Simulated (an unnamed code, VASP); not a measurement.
BaTiO3: VASP beside the unnamed code

```
CELL_PARAMETERS angstrom
2.83706 1.63798 2.32543
-2.83706 1.63798 2.32543
0.00000 -3.27596 2.32543
ATOMIC_POSITIONS crystal
Ba 0.00000 0.00000 0.00000
Ti 0.51400 0.51400 0.51400
O 0.49160 0.49160 0.98150
O 0.49160 0.98150 0.49160
O 0.98150 0.49160 0.49160
```

Change from the starting cell: volume scaled by 1.01.

Alike in both runs: task single point; functional PBE; k mesh 9 × 9 × 9; occupations fermi-dirac, width 0.05 eV; no spin polarisation.

```csv
,VASP,unnamed code
version,VASP 6.6.1,unnamed code
potentials or method,"VASP PAW PBE potentials, release 64 (Ba_sv, Ti_sv, O), cutoff 520 eV","all-electron LAPW, scalar-relativistic"
```

```tsv
	VASP	unnamed code	unnamed code less VASP
gap on the k mesh at the Fermi level (eV)	2.36	2.41	+0.049
pressure (GPa)	5.0	3.3	-1.75
traceless stress, the component that is largest in VASP (GPa)	-0.15	-0.11	+0.046
rms of the force components (eV/Å)	0.069	0.061	-0.0081
```

Atom by atom the forces differ by 0.028 eV/Å (rms over components). The unnamed code ran all-electron here, and VASP with PAW potentials.

Spin-orbit coupling is off throughout.

Cost of the runs:

- unnamed code: 145 s of wall time on 2 threads of an Arm Neoverse V1, started by `dft run input.yaml --threads 2 --pin off --max-ram 6144MiB --backend cpu --events-out ev --progress --plain --runs-dir out`.

Each run was timed once on a host shared with other jobs, which can slow it. A time includes anything else that the run computed. The unnamed code was a development build. These times show the scale of the cost.
